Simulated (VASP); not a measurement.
# ZnGe3 (Pm-3m) in VASP: relaxation of cell and atoms with PBE+D3(BJ)

Aim: the relaxation of cell and atoms of ZnGe3 with PBE+D3(BJ).

All numbers are computed with VASP 6.6.1; they aren't measurements. Logs are shortened: lines on timing, memory, paths and dates and some standing lists are left out, and cuts for length are marked.

## (1) The cell of the first run

It takes space group Pm-3m (No. 221, cubic). The conventional cell has a = 4.222 Å, b = 4.222 Å, c = 4.222 Å, α = 90.00°, β = 90.00°, γ = 90.00°. Zn (site symmetry m-3m) has 12 Ge at 2.99 Å within 3.9 Å. Within 3.9 Å of Ge (site symmetry 4/mmm) lie 4 Zn at 2.99 Å and 8 Ge at 2.99 Å.

## (2) Relaxation of cell and atoms, PBE+D3(BJ)

Contents of INCAR:

```
PREC     = Accurate       # precision mode
ENCUT    = 500            # plane-wave cutoff, eV
EDIFF    = 1E-7           # SCF threshold, eV
ISMEAR   = 1              # smearing method
SIGMA    = 0.1            # smearing width, eV
LREAL    = False          # projectors in reciprocal space
LASPH    = True           # aspherical terms in the spheres
NELM     = 120            # most SCF steps
ALGO     = Normal         # electronic algorithm
ISIF     = 3              # what is computed and relaxed
LWAVE    = False          # write WAVECAR
LCHARG   = False          # write CHGCAR
GGA      = PE             # functional
IVDW     = 12             # dispersion correction
IBRION   = 2              # ionic algorithm
NSW      = 80             # ionic steps
EDIFFG   = -0.01          # ionic threshold
GGA_COMPAT= False        
NELMIN   = 4
```

Contents of KPOINTS:

```
regular mesh
0
Gamma
  5 5 5
```

Contents of POSCAR:

```
ZnGe3
1.0
    4.2223630000      0.0000000000      0.0000000000
    0.0000000000      4.2223630000      0.0000000000
    0.0000000000      0.0000000000      4.2223630000
Zn Ge
1 3
Direct
    0.0000000000      0.0000000000      0.0000000000
    0.0000000000      0.5000000000      0.5000000000
    0.5000000000      0.0000000000      0.5000000000
    0.5000000000      0.5000000000      0.0000000000
```

Potentials or basis: VASP PAW PBE potentials, release 64 (Zn, Ge_d).

On the command line:

```bash
$ cat potpaw_PBE.64/Zn/POTCAR potpaw_PBE.64/Ge_d/POTCAR > POTCAR
$ mpirun -np 1 vasp_std > vasp.out
```

OUTCAR:

```text
PREC = Accurate
   ENCUT = 500
   EDIFF = 1E-7
   ISMEAR = 1
   LREAL = False
   LASPH = True
   NELM = 120
   ISIF = 3
   GGA = PE
   IVDW = 12
   IBRION = 2
   NSW = 80
   EDIFFG = -0.01
   NELMIN = 4
 IVDW          = 12

 ion  position               nearest neighbor table
   1  0.000  0.000  0.000-
   2  0.000  0.500  0.500-
   3  0.500  0.000  0.500-
   4  0.500  0.500  0.000-

  LATTYP: Found a simple cubic cell.
 ALAT       =     4.2223630000

  Lattice vectors:

 A1 = (   4.2223630000,   0.0000000000,   0.0000000000)
 A2 = (   0.0000000000,   4.2223630000,   0.0000000000)
 A3 = (   0.0000000000,   0.0000000000,   4.2223630000)

Analysis of symmetry for initial positions (statically):
=====================================================================
 Subroutine PRICEL returns:
 Original cell was already a primitive cell.

 Routine SETGRP: Setting up the symmetry group for a
 simple cubic supercell.

 Subroutine GETGRP returns: Found 48 space group operations
 (whereof 48 operations were pure point group operations)
 out of a pool of 48 trial point group operations.

The static configuration has the point symmetry O_h .

Analysis of symmetry for dynamics (positions and initial velocities):
=====================================================================
 Subroutine PRICEL returns:
 Original cell was already a primitive cell.

 Routine SETGRP: Setting up the symmetry group for a
 simple cubic supercell.

 Subroutine GETGRP returns: Found 48 space group operations
 (whereof 48 operations were pure point group operations)
 out of a pool of 48 trial point group operations.

The dynamic configuration has the point symmetry O_h .

 Subroutine INISYM returns: Found 48 space group operations
 (whereof 48 operations are pure point group operations),
 and found     1 'primitive' translations

----------------------------------------------------------------------------------------

                                     Primitive cell

  volume of cell :      75.2778

  direct lattice vectors                    reciprocal lattice vectors
     4.222363000  0.000000000  0.000000000     0.236834209  0.000000000  0.000000000
     0.000000000  4.222363000  0.000000000     0.000000000  0.236834209  0.000000000
     0.000000000  0.000000000  4.222363000     0.000000000  0.000000000  0.236834209

  length of vectors
     4.222363000  4.222363000  4.222363000     0.236834209  0.236834209  0.236834209

  position of ions in fractional coordinates (direct lattice)
     0.000000000  0.000000000  0.000000000
     0.000000000  0.500000000  0.500000000
     0.500000000  0.000000000  0.500000000
     0.500000000  0.500000000  0.000000000

  ion indices of the primitive-cell ions
   primitive index   ion index
                 1           1
                 2           2
                 3           3
                 4           4

----------------------------------------------------------------------------------------

 KPOINTS: regular mesh

Automatic generation of k-mesh.
 Grid dimensions read from file:
 generate k-points for:    5    5    5

 Generating k-lattice:

  Cartesian coordinates                     Fractional coordinates (reciprocal lattice)
     0.047366842  0.000000000  0.000000000     0.200000000  0.000000000  0.000000000
     0.000000000  0.047366842  0.000000000     0.000000000  0.200000000  0.000000000
     0.000000000  0.000000000  0.047366842     0.000000000  0.000000000  0.200000000

  Length of vectors
     0.047366842  0.047366842  0.047366842

  Shift w.r.t. Gamma in fractional coordinates (k-lattice)
     0.000000000  0.000000000  0.000000000

 Subroutine IBZKPT returns following result:
 ===========================================

 Found     10 irreducible k-points:

 Following reciprocal coordinates:
            Coordinates               Weight
  0.000000  0.000000  0.000000      1.000000
  0.200000  0.000000  0.000000      6.000000
  0.400000  0.000000  0.000000      6.000000
  0.200000  0.200000  0.000000     12.000000
  0.400000  0.200000  0.000000     24.000000
  0.400000  0.400000  0.000000     12.000000
  0.200000  0.200000  0.200000      8.000000
  0.400000  0.200000  0.200000     24.000000
  0.400000  0.400000  0.200000     24.000000
  0.400000  0.400000  0.400000      8.000000
   k-points           NKPTS =     10   k-points in BZ     NKDIM =     10   number of bands    NBANDS=     32
   number of dos      NEDOS =    301   number of ions     NIONS =      4
   total plane-waves  NPLWV =  32768
   dimension x,y,z NGX =    32 NGY =   32 NGZ =   32
   dimension x,y,z NGXF=    64 NGYF=   64 NGZF=   64
   ions per type =               1   3
   NGX,Y,Z   is equivalent  to a cutoff of  12.60, 12.60, 12.60 a.u.
   NGXF,Y,Z  is equivalent  to a cutoff of  25.20, 25.20, 25.20 a.u.
 SYSTEM =  unknown system
   PREC   = accura    normal or accurate (medium, high low for compatibility)
   ISTART =      0    job   : 0-new  1-cont  2-samecut
   ICHARG =      2    charge: 1-file 2-atom 10-const
   ISPIN  =      1    spin polarized calculation?
   LNONCOLLINEAR =      F non collinear calculations
   LSORBIT =      F    spin-orbit coupling
   LASPH  =      T    aspherical Exc in radial PAW
   ENCUT  =  500.0 eV  36.75 Ry    6.06 a.u.   7.70  7.70  7.70*2*pi/ulx,y,z
   NELM   =    120;   NELMIN=  4; NELMDL= -5     # of ELM steps
   EDIFF  = 0.1E-06   stopping-criterion for ELM
   LREAL  =      F    real-space projection
   EDIFFG = -.1E-01   stopping-criterion for IOM
   NSW    =     80    number of steps for IOM
   IBRION =      2    ionic relax: 0-MD 1-quasi-New 2-CG
   NFREE  =      1    steps in history (QN), initial steepest desc. (CG)
   ISIF   =      3    stress and relaxation
   ISYM   =      2    0-nonsym 1-usesym 2-fastsym
   POTIM  = 0.5000    time-step for ionic-motion
   TEBEG  =    0.0;   TEEND  =   0.0 temperature during run
   PSTRESS=    0.0 pullay stress
   NELECT =      54.0000    total number of electrons
   NUPDOWN=      -1.0000    fix difference up-down
   EMIN   =  10.00;   EMAX   =-10.00  energy-range for DOS
   EFERMI =   0.00;   METHOD = LEGACY
   ISMEAR =     1;   SIGMA  =   0.10  broadening in eV -4-tet -1-fermi 0-gaus
   EFERMI_NEDOS =   21; number of points for ismear=-14 and -15
   IALGO  =     38    algorithm
   IMIX   =      4    mixing-type and parameters
     AMIX     =   0.40;   BMIX     =  1.00
     AMIX_MAG =   1.60;   BMIX_MAG =  1.00
  volume/ion in A,a.u.               =      18.82       127.00
  Fermi-wavevector in a.u.,A,eV,Ry     =   1.465493  2.769381 29.220834  2.147671
  Thomas-Fermi vector in A             =   2.581344
   LORBIT       =      0    0 simple, 1 ext, 2 COOP (PROOUT), +10 PAW based schemes
   GGA     = PE    functional components
   LHFCALC =     F    Hartree Fock is set to
   AEXX    =    0.0000 exact exchange contribution
   IVDW    =    12    specifies the selected vdW correction
   LEPSILON=     F    determine dielectric tensor
   LRPA    =     F    only Hartree local field effects (RPA)
 conjugate gradient relaxation of ions
 non-spin polarized calculation
 Methfessel and Paxton  Order N= 1 SIGMA  =   0.10
  energy-cutoff  :      500.00
  volume of cell :       75.28
 maximum number of plane-waves:      1935
 NGX is ok and might be reduce to    32

--------------------------------------- Ionic step        1  -------------------------------------------

 number of electron      54.0000058 magnetization

 Free energy of the ion-electron system (eV)
  ---------------------------------------------------
  ext. energy  EPLUGINS =         0.00000000
  ---------------------------------------------------
  free energy    TOTEN  =       -13.41300216 eV

  energy without entropy =      -13.40256230  energy(sigma->0) =      -13.40952221

------------------------ aborting loop because EDIFF is reached ----------------------------------------

 Edisp (eV)   -1.37496

 E8    (eV) :    -0.5997

  FORCE on cell =-STRESS in cart. coord.  units (eV):
  Direction    XX          YY          ZZ          XY          YZ          ZX
  --------------------------------------------------------------------------------------
  -------------------------------------------------------------------------------------
  Total      -1.55130    -1.55130    -1.55130     0.00000     0.00000    -0.00000
  in kB     -33.01709   -33.01709   -33.01709     0.00000     0.00000    -0.00000
  external pressure =      -33.02 kB  Pullay stress =        0.00 kB

 VOLUME and BASIS-vectors are now :
 -----------------------------------------------------------------------------
  energy-cutoff  :      500.00
  volume of cell :       75.28
      direct lattice vectors                 reciprocal lattice vectors
     4.222363000  0.000000000  0.000000000     0.236834209  0.000000000  0.000000000
     0.000000000  4.222363000  0.000000000     0.000000000  0.236834209  0.000000000
     0.000000000  0.000000000  4.222363000     0.000000000  0.000000000  0.236834209

 POSITION                                       TOTAL-FORCE (eV/Angst)
 -----------------------------------------------------------------------------------
      0.00000      0.00000      0.00000         0.000000      0.000000      0.000000
      0.00000      2.11118      2.11118         0.000000      0.000000      0.000000
      2.11118      0.00000      2.11118         0.000000      0.000000      0.000000
      2.11118      2.11118      0.00000         0.000000      0.000000      0.000000
 -----------------------------------------------------------------------------------
    total drift:                                0.000000     -0.000000     -0.000000
[... 25 lines left out ...]
 VOLUME and BASIS-vectors are now :
 -----------------------------------------------------------------------------
  energy-cutoff  :      500.00
  volume of cell :       71.13
      direct lattice vectors                 reciprocal lattice vectors
     4.143363980  0.000000000 -0.000000000     0.241349784 -0.000000000 -0.000000000
     0.000000000  4.143363980 -0.000000000    -0.000000000  0.241349784  0.000000000
     0.000000000  0.000000000  4.143363980     0.000000000  0.000000000  0.241349784

 POSITION                                       TOTAL-FORCE (eV/Angst)
 -----------------------------------------------------------------------------------
      0.00000      0.00000      0.00000         0.000000      0.000000      0.000000
      0.00000      2.07168      2.07168        -0.000000      0.000000      0.000000
      2.07168      0.00000      2.07168         0.000000      0.000000      0.000000
      2.07168      2.07168     -0.00000         0.000000      0.000000      0.000000
 -----------------------------------------------------------------------------------
    total drift:                                0.000000     -0.000000     -0.000000

  FREE ENERGIE OF THE ION-ELECTRON SYSTEM (eV)
  ---------------------------------------------------
  free  energy   TOTEN  =       -14.8312358675 eV

  energy  without entropy=      -14.8270803325  energy(sigma->0) =      -14.82985069

--------------------------------------- Ionic step        3  -------------------------------------------

 number of electron      54.0000021 magnetization

 Free energy of the ion-electron system (eV)
  ---------------------------------------------------
  ext. energy  EPLUGINS =         0.00000000
  ---------------------------------------------------
  free energy    TOTEN  =       -13.37750442 eV

  energy without entropy =      -13.37297837  energy(sigma->0) =      -13.37599574

 E-fermi :   6.2156     XC(G=0): -11.3831

 val. band max:        6.1527456590   @ k =   0.4000   0.2000   0.0000
 cond. band min:       6.2489657552   @ k =   0.4000   0.2000   0.2000
 fundamental gap:      0.0962200962
 Fermi energy:         6.2155925793

 k-point     1 :       0.0000    0.0000    0.0000
  band No.  band energies     occupation
      1     -18.6755      2.00000
      2     -18.6755      2.00000
      3     -18.6755      2.00000
      4     -18.6646      2.00000
      5     -18.6174      2.00000
      6     -18.6174      2.00000
[... 24 lines left out ...]
     31      10.6896      0.00000
     32      10.6896      0.00000
[... 330 lines left out ...]
 VOLUME and BASIS-vectors are now :
 -----------------------------------------------------------------------------
  energy-cutoff  :      500.00
  volume of cell :       71.29
      direct lattice vectors                 reciprocal lattice vectors
     4.146495625  0.000000000 -0.000000000     0.241167504 -0.000000000 -0.000000000
     0.000000000  4.146495625 -0.000000000    -0.000000000  0.241167504  0.000000000
     0.000000000  0.000000000  4.146495625     0.000000000  0.000000000  0.241167504

 POSITION                                       TOTAL-FORCE (eV/Angst)
 -----------------------------------------------------------------------------------
      0.00000      0.00000      0.00000         0.000000      0.000000      0.000000
      0.00000      2.07325      2.07325        -0.000000      0.000000      0.000000
      2.07325      0.00000      2.07325         0.000000      0.000000      0.000000
      2.07325      2.07325     -0.00000         0.000000      0.000000      0.000000
 -----------------------------------------------------------------------------------
    total drift:                                0.000000     -0.000000     -0.000000

  FREE ENERGIE OF THE ION-ELECTRON SYSTEM (eV)
  ---------------------------------------------------
  free  energy   TOTEN  =       -14.8313265155 eV

  energy  without entropy=      -14.8268004647  energy(sigma->0) =      -14.82981783

 reached required accuracy - stopping structural energy minimisation
```

It took 58 s on 1 thread of Intel Xeon 8481C, shared host; peak memory 0.2 GiB.

Results:

```yaml
Free_energy: -14.8313 eV
Relaxed_volume: 17.82 Å³/atom
Relaxed_cell: a = 4.146 Å, b = 4.146 Å, c = 4.146 Å, α = 90.00°, β = 90.00°, γ = 90.00°
Space_group_after_relaxing_to_0.1_Å: Pm-3m (No. 221)
Energy_gained_by_relaxing: 10.8 meV/atom
Ionic_steps: 3
Pressure_after_relaxing: 0.0 GPa
Band_gap_on_the_k_mesh: zero (bands 27 and 28 overlap by 2.34 eV)
Dispersion_energy_per_atom: -0.363 eV
```

Step by step:
```csv
step,energy change (eV),largest force (eV/Å),pressure (GPa),volume (Å³)
1,0.0000,0.0000,-3.30,75.28
2,-0.0433,0.0000,0.16,71.13
3,-0.0434,0.0000,-0.01,71.29
```

Final structure:
```
Zn Ge
1.0
     4.14650    0.00000    0.00000
     0.00000    4.14650    0.00000
     0.00000    0.00000    4.14650
Zn Ge
1 3
Direct
  0.00000 0.00000 0.00000
  0.00000 0.50000 0.50000
  0.50000 0.00000 0.50000
  0.50000 0.50000 0.00000
```

Levels at points of the mesh, in eV from the Fermi level:
```tsv
k point	band 24	band 25	band 26	band 27	band 28	band 29	band 30	band 31
(0.00, 0.00, 0.00)	-3.94	-3.94	-3.94	-1.52	2.86	2.86	2.86	4.47
```

The gap in the log of VASP goes by the Fermi energy; the results here count the filled bands.